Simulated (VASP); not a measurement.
Crystal: Sr3Zn.

```xyz
4
Lattice="5.4799 0.0000 0.0000 0.0000 5.4799 0.0000 0.0000 0.0000 5.4799" Properties=species:S:1:pos:R:3 pbc="T T T"
Sr    2.7400    0.0000    2.7400
Sr    2.7400    2.7400    0.0000
Sr    0.0000    2.7400    2.7400
Zn    0.0000    0.0000    0.0000
```

Base run:

```yaml
Program: VASP 6.6.1
Functional: PBE
Potentials_or_basis: VASP PAW PBE potentials, release 64 (Sr_sv, Zn)
Cutoff: 500 eV
k_mesh: 4 × 4 × 4
Occupations: fermi-dirac, width 0.1 eV
Spin: no spin polarisation
```

Its results: band gap on the k mesh zero (bands 21 and 22 overlap by 0.51 eV); pressure 0.0 GPa.

After a change of settings the same cell gave: band gap on the k mesh zero (bands 21 and 22 overlap by 0.54 eV); pressure 0.7 GPa. Which change was it?
A. functional from PBE to revPBE
B. functional from PBE to PBEsol
C. functional from PBE to r2SCAN; cutoff from 500 eV to 550 eV

A.

revPBE binds less tightly than PBE, so the same cell stands under more pressure.

Caveats: the PAW data sets were made with another functional, which shifts forces and pressure a little (at least some runs).

Wall time of the runs with 4 atoms in the input: PBEsol single point, 42 s; revPBE single point, 47 s; PBE single point, 47 s; r2SCAN single point, 2.3 min. They ran on one MPI rank of Intel Xeon (Emerald Rapids) or Intel Xeon 8481C. The times give a sense of scale, and aren't a controlled comparison. The hosts were shared with other jobs.
